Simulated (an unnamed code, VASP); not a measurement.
## Hf5S3 in VASP and in the unnamed code

```
Hf S
1.0
     7.42169    0.00000    0.00000
    -3.71085    6.42737    0.00000
     0.00000    0.00000    3.15968
Hf S
5 3
Direct
  0.66667 0.33333 0.50000
  0.33333 0.66667 0.50000
  0.00000 0.21819 0.50000
  0.21819 0.00000 0.50000
  0.78181 0.78181 0.50000
  0.00000 0.64411 0.00000
  0.35589 0.35589 0.00000
  0.64411 0.00000 0.00000
```

Change from the starting cell: species swapped into the Yb3Si5 type (P-62m, No. 189).

Alike in both runs: functional PBE; k mesh 3 × 3 × 4; occupations gaussian, width 0.2 eV; no spin polarisation.

The unnamed code relaxed the structure, and its values are those at the end. VASP's run is a single point on that final structure, the one shown.

```csv
,VASP,unnamed code
version,VASP 6.6.1,unnamed code
potentials or method,"VASP PAW PBE potentials, release 64 (Hf_pv, S)","scalar-relativistic, plane waves, PAW"
plane-wave cutoff (eV),500,420
valence electrons in the cell,68,148
```

VASP gave:

```
gap on the k mesh at the Fermi level (eV) : none
pressure (GPa)                            : -1.0
rms of the force components (eV/Å)        : 0.046
```

Problem. Estimate the unnamed code's values.

Solution. gap on the k mesh at the Fermi level (eV): none; pressure (GPa): -0.4; rms of the force components (eV/Å): 0.029.

A gap of «none» marks a metal or a gap that the smearing closes. VASP's potentials hold 68 valence electrons a cell and the unnamed code's 148, so a difference there can come from the potentials and not from the codes.

The k mesh is coarse, so the values compare programs but aren't converged. Neither program's run includes spin-orbit coupling.

Time and hardware:

|  | VASP | unnamed code |
| --- | --- | --- |
| wall time | not given | 9.9 min |
| run on | 1 core | 1 thread |
| processor | Intel Xeon 8259CL | AMD EPYC 7571 |
| launch command | `mpirun -np 1 vasp_std > vasp.out` | `dft run input.yaml --threads 1 --pin off --max-ram 2560MiB --backend cpu --events-out ev --progress --plain --runs-dir out` |

Each run was timed once on a host shared with other jobs, which can slow it. The unnamed code's time covers its whole relaxation, of 12 steps. The unnamed code was a development build. These times show the scale of the cost.
